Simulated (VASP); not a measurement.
# ZrB2 (P6/mmm) in VASP: a series of runs

Aim: see how the results for ZrB2 move with the level of theory and the settings. Levels: PBEsol+D3(BJ), PBE+D4. Tasks: single point.

Everything below comes from runs of VASP 6.6.1. Logs are shortened: lines on timing, memory, paths and dates and some standing lists are left out, and cuts for length are marked.

## 1. The cell of the first run

It takes space group P6/mmm (No. 191, hexagonal). The conventional cell has a = 3.093 Å, b = 3.093 Å, c = 3.418 Å, α = 90.00°, β = 90.00°, γ = 120.00°. Within 3.3 Å of Zr (site symmetry 6/mmm) lie 12 B at 2.47 Å and 6 Zr at 3.09 Å. B (site symmetry -6m2) has 3 B at 1.79 Å within 2.4 Å.

## 2. Single point, PBEsol+D3(BJ) (volume scaled by 0.96)

INCAR

```
SYSTEM = ZrB2
PREC = Accurate ; ENCUT = 520
EDIFF = 1E-7 ; ISMEAR = 0
SIGMA = 0.05 ; LREAL = .FALSE.
LASPH = .TRUE. ; NELM = 80
ALGO = Normal ; ISIF = 2
LWAVE = .FALSE. ; LCHARG = .TRUE.
GGA = PS ; IVDW = 12
LELF = .TRUE. ; LVHAR = .TRUE.
NBANDS = 16
```

KPOINTS

```
Automatic mesh
0
G
  8 8 8
  0 0 0
```

POSCAR

```
ZrB2
1.0
    3.0927545572      0.0000000000      0.0000000000
   -1.5463772786      2.6784040142      0.0000000000
    0.0000000000      0.0000000000      3.4180135209
Zr B
1 2
Direct
    0.0000000000      0.0000000000      0.0000000000
    0.3333333333      0.6666666667      0.5000000000
    0.6666666667      0.3333333333      0.5000000000
```

Potentials or basis: VASP PAW PBE potentials, release 64 (Zr_sv, B).

Run with:

```bash
$ cat potpaw_PBE.64/Zr_sv/POTCAR potpaw_PBE.64/B/POTCAR > POTCAR
$ mpirun -np 1 vasp_std > vasp.out
```

OUTCAR:

```text
SYSTEM = ZrB2
   PREC = Accurate
   ENCUT = 520
   EDIFF = 1E-7
   ISMEAR = 0
   LREAL = .FALSE.
   LASPH = .TRUE.
   NELM = 80
   ISIF = 2
   GGA = PS
   IVDW = 12
 IVDW          = 12

 ion  position               nearest neighbor table
   1  0.000  0.000  0.000-   2 2.47   3 2.47   2 2.47   3 2.47   2 2.47   2 2.47   3 2.47   3 2.47
                             3 2.47   3 2.47   2 2.47   2 2.47
   2  0.333  0.667  0.500-   3 1.79   3 1.79   3 1.79   1 2.47   1 2.47   1 2.47   1 2.47   1 2.47
                             1 2.47
   3  0.667  0.333  0.500-   2 1.79   2 1.79   2 1.79   1 2.47   1 2.47   1 2.47   1 2.47   1 2.47
                             1 2.47

  LATTYP: Found a hexagonal cell.
 ALAT       =     3.0927545572
 C/A-ratio  =     1.1051680493

  Lattice vectors:

 A1 = (   3.0927545572,   0.0000000000,   0.0000000000)
 A2 = (  -1.5463772786,   2.6784040142,   0.0000000000)
 A3 = (   0.0000000000,   0.0000000000,   3.4180135209)

Analysis of symmetry for initial positions (statically):
=====================================================================
 Subroutine PRICEL returns:
 Original cell was already a primitive cell.

 Routine SETGRP: Setting up the symmetry group for a
 hexagonal supercell.

 Subroutine GETGRP returns: Found 24 space group operations
 (whereof 24 operations were pure point group operations)
 out of a pool of 24 trial point group operations.

The static configuration has the point symmetry D_6h.

Analysis of symmetry for dynamics (positions and initial velocities):
=====================================================================
 Subroutine PRICEL returns:
 Original cell was already a primitive cell.

 Routine SETGRP: Setting up the symmetry group for a
 hexagonal supercell.

 Subroutine GETGRP returns: Found 24 space group operations
 (whereof 24 operations were pure point group operations)
 out of a pool of 24 trial point group operations.

The dynamic configuration has the point symmetry D_6h.

 Subroutine INISYM returns: Found 24 space group operations
 (whereof 24 operations are pure point group operations),
 and found     1 'primitive' translations

----------------------------------------------------------------------------------------

                                     Primitive cell

  volume of cell :      28.3136

  direct lattice vectors                    reciprocal lattice vectors
     3.092754557  0.000000000  0.000000000     0.323336360  0.186678334  0.000000000
    -1.546377279  2.678404014  0.000000000     0.000000000  0.373356669  0.000000000
     0.000000000  0.000000000  3.418013521     0.000000000  0.000000000  0.292567596

  length of vectors
     3.092754557  3.092754557  3.418013521     0.373356669  0.373356669  0.292567596

[... 89 lines left out ...]
   ISYM   =      2    0-nonsym 1-usesym 2-fastsym
   POTIM  = 0.5000    time-step for ionic-motion
   TEBEG  =    0.0;   TEEND  =   0.0 temperature during run
   PSTRESS=    0.0 pullay stress
   NELECT =      18.0000    total number of electrons
   NUPDOWN=      -1.0000    fix difference up-down
   EMIN   =  10.00;   EMAX   =-10.00  energy-range for DOS
   EFERMI =   0.00;   METHOD = LEGACY
   ISMEAR =     0;   SIGMA  =   0.05  broadening in eV -4-tet -1-fermi 0-gaus
   EFERMI_NEDOS =   21; number of points for ismear=-14 and -15
   IALGO  =     38    algorithm
   IMIX   =      4    mixing-type and parameters
     AMIX     =   0.40;   BMIX     =  1.00
     AMIX_MAG =   1.60;   BMIX_MAG =  1.00
  volume/ion in A,a.u.               =       9.44        63.69
  Fermi-wavevector in a.u.,A,eV,Ry     =   1.407669  2.660109 26.960381  1.981532
  Thomas-Fermi vector in A             =   2.529905
   LORBIT       =      0    0 simple, 1 ext, 2 COOP (PROOUT), +10 PAW based schemes
   GGA     = PS    functional components
   LHFCALC =     F    Hartree Fock is set to
   AEXX    =    0.0000 exact exchange contribution
   IVDW    =    12    specifies the selected vdW correction
   LEPSILON=     F    determine dielectric tensor
   LRPA    =     F    only Hartree local field effects (RPA)
 non-spin polarized calculation
 Gauss-broadening in eV      SIGMA  =   0.05
  energy-cutoff  :      520.00
  volume of cell :       28.31
 maximum number of plane-waves:       780
 NGX is ok and might be reduce to    24
   NGX = 11   NGY = 11   NGZ = 13

 number of electron      18.0000000 magnetization

 Free energy of the ion-electron system (eV)
  ---------------------------------------------------
  ext. energy  EPLUGINS =         0.00000000
  ---------------------------------------------------
  free energy    TOTEN  =       -26.28970691 eV

  energy without entropy =      -26.28905916  energy(sigma->0) =      -26.28938303

 E-fermi :  11.2814     XC(G=0): -12.9292

 val. band max:       11.1540493277   @ k =   0.1250   0.0000   0.3750
 cond. band min:      11.2887774108   @ k =   0.1250   0.1250   0.2500
 fundamental gap:      0.1347280831
 Fermi energy:        11.2813520247

 k-point     1 :       0.0000    0.0000    0.0000
  band No.  band energies     occupation
      1     -36.8610      2.00000
      2     -15.1405      2.00000
      3     -14.4473      2.00000
      4     -14.4473      2.00000
      5      -1.6963      2.00000
      6       8.5094      2.00000
[... 433 lines left out ...]
      3     -15.1677      2.00000
      4     -14.6577      2.00000
      5       1.0865      2.00000
      6       4.0210      2.00000
[... 8 lines left out ...]
     15      20.4608      0.00000
     16      23.6716      0.00000

 [... further k-points ...]

------------------------ aborting loop because EDIFF is reached ----------------------------------------

 Edisp (eV)   -1.18939

 E8    (eV) :    -0.7974

  FORCE on cell =-STRESS in cart. coord.  units (eV):
  Direction    XX          YY          ZZ          XY          YZ          ZX
  --------------------------------------------------------------------------------------
  -------------------------------------------------------------------------------------
  Total       2.13110     2.13110     2.14696     0.00000    -0.00000    -0.00000
  in kB     120.59212   120.59212   121.48981     0.00000    -0.00000    -0.00000
  external pressure =      120.89 kB  Pullay stress =        0.00 kB

 VOLUME and BASIS-vectors are now :
 -----------------------------------------------------------------------------
  energy-cutoff  :      520.00
  volume of cell :       28.31
      direct lattice vectors                 reciprocal lattice vectors
     3.092754557  0.000000000  0.000000000     0.323336360  0.186678334  0.000000000
    -1.546377279  2.678404014  0.000000000     0.000000000  0.373356669  0.000000000
     0.000000000  0.000000000  3.418013521     0.000000000  0.000000000  0.292567596

 POSITION                                       TOTAL-FORCE (eV/Angst)
 -----------------------------------------------------------------------------------
      0.00000      0.00000      0.00000         0.000000      0.000000      0.000000
     -0.00000      1.78560      1.70901         0.000000      0.000000     -0.000000
      1.54638      0.89280      1.70901        -0.000000     -0.000000      0.000000
 -----------------------------------------------------------------------------------
    total drift:                               -0.000000      0.000000      0.000000

  FREE ENERGIE OF THE ION-ELECTRON SYSTEM (eV)
  ---------------------------------------------------
  free  energy   TOTEN  =       -27.4790919584 eV

  energy  without entropy=      -27.4784442088  energy(sigma->0) =      -27.47876808
```

stdout:

```text
POSCAR found type information on POSCAR ZrB
 POSCAR found :  2 types and       3 ions
 scaLAPACK will be used
 -----------------------------------------------------------------------------
|                                                                             |
|                                                                             |
|     You enforced a specific xc type in the INCAR file but a different       |
|     I HOPE YOU KNOW WHAT YOU ARE DOING!                                     |
|                                                                             |
 -----------------------------------------------------------------------------

 LDA part: xc-table for (Slater+PW92), standard interpolation
 POSCAR, INCAR and KPOINTS ok, starting setup
 FFT: planning ... GRIDC
 FFT: planning ... GRID_SOFT
 FFT: planning ... GRID
 WAVECAR not read
 entering main loop
```

Run time: 16 s. Hardware: 1 thread of AMD EPYC 9R45 (Zen 5), shared host; peak memory 0.14 GiB.

Results:

```yaml
Free_energy: -27.4791 eV
Pressure: 12.1 GPa
Band_gap_on_the_k_mesh: zero (band 9 reaches 11.89 eV, above the bottom of band 10 at 11.29 eV)
Dispersion_energy_per_atom: -0.396 eV
```

Levels at points of the mesh, in eV from the Fermi level:
| k point | band 5 | band 6 | band 7 | band 8 | band 9 | band 10 | band 11 | band 12 | band 13 | band 14 |
| --- | --- | --- | --- | --- | --- | --- | --- | --- | --- | --- |
| (0.00, 0.00, 0.00) | -12.98 | -2.77 | -2.77 | -2.71 | -2.11 | 3.86 | 3.86 | 4.79 | 4.79 | 5.41 |
| (0.50, 0.00, 0.00) | -9.24 | -8.38 | -4.06 | -3.06 | -2.88 | 2.52 | 2.63 | 5.52 | 5.69 | 7.16 |
| (0.00, 0.00, 0.50) | -10.53 | -7.10 | -0.93 | -0.93 | 0.33 | 0.33 | 0.92 | 0.92 | 2.26 | 5.27 |
| (0.50, 0.00, 0.50) | -10.22 | -6.92 | -4.87 | -4.34 | -1.69 | 4.37 | 4.58 | 5.98 | 7.26 | 7.34 |

Caveat: the PAW data sets were made with another functional, which shifts forces and pressure a little; pairwise dispersion overbinds metals, which lowers pressure and volume.

## 3. Single point, PBE+D4 (volume scaled by 0.98)

INCAR

```
SYSTEM = ZrB2
  PREC = Accurate
  ENCUT = 520
  EDIFF = 1E-6
  ISMEAR = 0
  SIGMA = 0.05
  LREAL = .False.
  LASPH = .True.
  NELM = 100
  ALGO = Normal
  ISIF = 2
  LWAVE = .False.
  LCHARG = .False.
  GGA = PE
  IVDW = 13
  NBANDS = 16
```

KPOINTS

```
Automatic mesh
0
Gamma
  8 8 8
  0 0 0
```

POSCAR

```
ZrB2
1.0
    3.1350915746      0.0000000000      0.0000000000
   -1.5675457873      2.7150689468      0.0000000000
    0.0000000000      0.0000000000      3.4651602374
Zr B
1 2
Direct
    0.0000000000      0.0000000000      0.0000000000
    0.3333333333      0.6666666667      0.5000000000
    0.6666666667      0.3333333333      0.5000000000
```

Potentials or basis: VASP PAW PBE potentials, release 64 (Zr_sv, B).

Run with:

```bash
$ cat potpaw_PBE.64/Zr_sv/POTCAR potpaw_PBE.64/B/POTCAR > POTCAR
$ mpirun -np 1 vasp_std > vasp.out
```

OUTCAR:

```text
SYSTEM = ZrB2
   PREC = Accurate
   ENCUT = 520
   EDIFF = 1E-6
   ISMEAR = 0
   LREAL = .False.
   LASPH = .True.
   NELM = 100
   ISIF = 2
   GGA = PE
   IVDW = 13

 ion  position               nearest neighbor table
   1  0.000  0.000  0.000-   2 2.51   3 2.51   2 2.51   3 2.51   3 2.51   3 2.51   2 2.51   2 2.51
                             3 2.51   3 2.51   2 2.51   2 2.51
   2  0.333  0.667  0.500-   3 1.81   3 1.81   3 1.81   1 2.51   1 2.51   1 2.51   1 2.51   1 2.51
                             1 2.51
   3  0.667  0.333  0.500-   2 1.81   2 1.81   2 1.81   1 2.51   1 2.51   1 2.51   1 2.51   1 2.51
                             1 2.51
[... 660 lines left out ...]
  Direction    XX          YY          ZZ          XY          YZ          ZX
  --------------------------------------------------------------------------------------
  -------------------------------------------------------------------------------------
  Total       0.99134     0.99134     1.00435     0.00000     0.00000     0.00000
  in kB      53.84939    53.84939    54.55608     0.00000     0.00000     0.00000
  external pressure =       54.08 kB  Pullay stress =        0.00 kB

 VOLUME and BASIS-vectors are now :
 -----------------------------------------------------------------------------
  energy-cutoff  :      520.00
  volume of cell :       29.50
      direct lattice vectors                 reciprocal lattice vectors
     3.135091575  0.000000000  0.000000000     0.318969949  0.184157386  0.000000000
    -1.567545787  2.715068947  0.000000000     0.000000000  0.368314772  0.000000000
     0.000000000  0.000000000  3.465160237     0.000000000  0.000000000  0.288586943

 POSITION                                       TOTAL-FORCE (eV/Angst)
 -----------------------------------------------------------------------------------
      0.00000      0.00000      0.00000        -0.000000      0.000000      0.000000
     -0.00000      1.81005      1.73258        -0.000000      0.000000      0.000000
      1.56755      0.90502      1.73258         0.000000     -0.000000      0.000000
 -----------------------------------------------------------------------------------
    total drift:                               -0.000000      0.000000      0.000000

  FREE ENERGIE OF THE ION-ELECTRON SYSTEM (eV)
  ---------------------------------------------------
  free  energy   TOTEN  =       -25.9161197811 eV

  energy  without entropy=      -25.9154712358  energy(sigma->0) =      -25.91579551
```

stdout:

```text
POSCAR found type information on POSCAR ZrB
 POSCAR found :  2 types and       3 ions
 scaLAPACK will be used
 LDA part: xc-table for (Slater+PW92), standard interpolation
 POSCAR, INCAR and KPOINTS ok, starting setup
 FFT: planning ... GRIDC
 FFT: planning ... GRID_SOFT
 FFT: planning ... GRID
 WAVECAR not read
 entering main loop
```

It took 15 s on 1 thread of AMD EPYC 9R45 (Zen 5), shared host; peak memory 0.13 GiB.

What came out:

```
Free energy                : -25.9161 eV
Pressure                   : 5.4 GPa
Band gap on the k mesh     : zero (band 9 reaches 11.52 eV, above the bottom of band 10 at 10.95 eV)
Dispersion energy per atom : -0.330 eV
```

Levels at points of the mesh, in eV from the Fermi level:
```
           k point  band 7  band 8  band 9  band 10  band 11  band 12
(0.00, 0.00, 0.00)   -2.72   -2.60   -2.21     3.64     3.64     4.52
(0.50, 0.00, 0.00)   -3.93   -3.07   -2.75     2.39     2.49     5.20
(0.00, 0.00, 0.50)   -0.97   -0.97    0.32     0.32     0.87     0.87
(0.50, 0.00, 0.50)   -4.75   -4.21   -1.86     4.12     4.31     5.62
```

Caveat: pairwise dispersion overbinds metals, which lowers pressure and volume.

## 4. Single point, PBE+D4 (volume scaled by 0.96)

INCAR

```
  PREC = Accurate
  ENCUT = 520
  EDIFF = 1E-6
  ISMEAR = 0
  SIGMA = 0.05
  LREAL = False
  LASPH = True
  NELM = 60
  ALGO = Normal
  ISIF = 2
  LWAVE = False
  LCHARG = False
  GGA = PE
  IVDW = 13
  NBANDS = 16
```

KPOINTS

```
regular mesh
0
Gamma
  8 8 8
```

POSCAR

```
ZrB2
1.0
    3.1148538168      0.0000000000      0.0000000000
   -1.5574269084      2.6975425344      0.0000000000
    0.0000000000      0.0000000000      3.4386945647
Zr B
1 2
Direct
    0.0000000000      0.0000000000      0.0000000000
    0.3333333333      0.6666666667      0.5000000000
    0.6666666667      0.3333333333      0.5000000000
```

Run with:

```bash
$ cat potpaw_PBE.64/Zr_sv/POTCAR potpaw_PBE.64/B/POTCAR > POTCAR
$ mpirun -np 1 vasp_std > vasp.out
```

Wall time 16 s (1 thread of AMD EPYC 9R45 (Zen 5), shared host); peak memory 0.13 GiB.

The run converged. Its results:

```
Free energy                : -25.8846 eV
Pressure                   : 11.2 GPa
Band gap on the k mesh     : zero (band 9 reaches 11.75 eV, above the bottom of band 10 at 11.18 eV)
Dispersion energy per atom : -0.338 eV
```

Stress tensor (GPa, compression positive):
```
11.16  0.00  0.00
 0.00 11.16  0.00
 0.00  0.00 11.24
```

Levels at points of the mesh, in eV from the Fermi level:
```
           k point  band 7  band 8  band 9  band 10  band 11  band 12
(0.00, 0.00, 0.00)   -2.77   -2.64   -2.18     3.74     3.74     4.64
(0.50, 0.00, 0.00)   -4.00   -3.09   -2.81     2.44     2.56     5.33
(0.00, 0.00, 0.50)   -0.98   -0.98    0.31     0.31     0.89     0.89
(0.50, 0.00, 0.50)   -4.83   -4.28   -1.80     4.25     4.42     5.78
```

Caveat: pairwise dispersion overbinds metals, which lowers pressure and volume.

## 5. Overview

```csv
level,cell,gap on the mesh (eV),pressure (GPa)
PBEsol+D3(BJ),"a = 3.093, b = 3.093, c = 3.418 Å, angles 90.0, 90.0, 120.0°, 3 atoms",none,12.1
PBE+D4,"a = 3.135, b = 3.135, c = 3.465 Å, angles 90.0, 90.0, 120.0°, 3 atoms",none,5.4
PBE+D4,"a = 3.115, b = 3.115, c = 3.439 Å, angles 90.0, 90.0, 120.0°, 3 atoms",none,11.2
```

Alike in all rows: task single point; potentials or basis VASP PAW PBE potentials, release 64 (Zr_sv, B); no spin polarisation; k mesh 8 × 8 × 8; cutoff (eV) 520; smearing gaussian 0.05 eV.

Caveats: pairwise dispersion overbinds metals, which lowers pressure and volume; the PAW data sets were made with another functional, which shifts forces and pressure a little (some runs).

Total energies depend on the potentials used, so only differences within one code and one set of settings carry meaning.
